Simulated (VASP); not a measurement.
A run of VASP 6.6.1 is set up as follows.

Contents of INCAR:

```
SYSTEM = Ni
ALGO     = Normal         ! electronic algorithm
EDIFF    = 1E-6           ! SCF threshold, eV
ENCUT    = 520            ! plane-wave cutoff, eV
GGA      = PS             ! functional
ISIF     = 2              ! what is computed and relaxed
ISMEAR   = -1             ! smearing method
LASPH    = .TRUE.         ! aspherical terms in the spheres
LCHARG   = .FALSE.        ! write CHGCAR
LREAL    = .FALSE.        ! projectors in reciprocal space
LWAVE    = .FALSE.        ! write WAVECAR
NBANDS   = 17             ! bands
NELM     = 80             ! most SCF steps
PREC     = Accurate       ! precision mode
SIGMA    = 0.1            ! smearing width, eV
```

The input KPOINTS:

```
k-points
0
G
  17 17 17
  0 0 0
```

POSCAR

```
Ni
1.0
   -2.7674310000      2.7674310000      2.7674310000
    1.3837150000     -1.3837150000      1.3837150000
    1.3837150000      1.3837150000     -1.3837150000
Ni
2
Direct
    0.0000000000      0.0000000000      0.0000000000
    0.5000000000      0.0000000000      0.0000000000
```

Potentials or basis: VASP PAW PBE potentials, release 64 (Ni).

The run is started by

```sh
$ cat potpaw_PBE.64/Ni/POTCAR > POTCAR
$ mpirun -np 1 vasp_std > vasp.out
```

Q: What does it give for the pressure?

A: -3.8 GPa.

Q: Estimate the band gap on the k mesh.

A: Zero (band 10 reaches 9.75 eV, above the bottom of band 11 at 8.83 eV).

Caveat: the PAW data sets were made with another functional, which shifts forces and pressure a little; the run has no spin polarisation. Spin polarisation is off, so any magnetic state and its effect on volume and gap are missing.

Time and hardware: the PBEsol single point behind this (2 atoms in its input) took 80 s on one MPI rank of Intel Xeon Platinum 8559C (Emerald Rapids). The host was shared, so the time is rough.
